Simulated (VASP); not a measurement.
A run of VASP 6.6.1 is set up as follows.

File INCAR:

```
PREC     = Accurate       # precision mode
ENCUT    = 500            # plane-wave cutoff, eV
EDIFF    = 1E-6           # SCF threshold, eV
ISMEAR   = -1             # smearing method
SIGMA    = 0.1            # smearing width, eV
LREAL    = F              # projectors in reciprocal space
LASPH    = T              # aspherical terms in the spheres
NELM     = 120            # most SCF steps
ALGO     = Normal         # electronic algorithm
ISIF     = 2              # what is computed and relaxed
LWAVE    = F              # write WAVECAR
LCHARG   = F              # write CHGCAR
GGA      = CA             # functional
NBANDS   = 20             # bands
GGA_COMPAT= F
```

KPOINTS

```
regular mesh
0
Gamma
  8 8 7
```

File POSCAR:

```
TlSn
1.0
    3.6622976918      0.0000000000      0.0000000000
    0.0000000000      3.6622976918      0.0000000000
    0.0000000000      0.0000000000      4.4325723917
Tl Sn
1 1
Direct
    0.0000000000      0.0000000000      0.0000000000
    0.5000000000      0.5000000000      0.5000000000
```

Potentials or basis: VASP PAW LDA potentials, release 64 (Tl_d, Sn_d).

The run is started by

```sh
$ cat potpaw_LDA.64/Tl_d/POTCAR potpaw_LDA.64/Sn_d/POTCAR > POTCAR
$ mpirun -np 1 vasp_std > vasp.out
```

**Question.** Predict the band gap on the k mesh.

**Answer.** Zero (an odd number of electrons rules out a gap without spin polarisation).

**Question.** Predict the pressure.

**Answer.** -4.1 GPa.

Stress tensor (GPa, compression positive):
```
-4.78  0.00  0.00
 0.00 -4.78  0.00
 0.00  0.00 -2.86
```

Caveat: the cell stands under tension; spin-orbit coupling is left out, which moves the levels of the heavy elements.

The LDA single point behind this (2 atoms in its input) took 27 s of wall time on one MPI rank of Intel Xeon 8481C. The host was shared, so the time is rough.
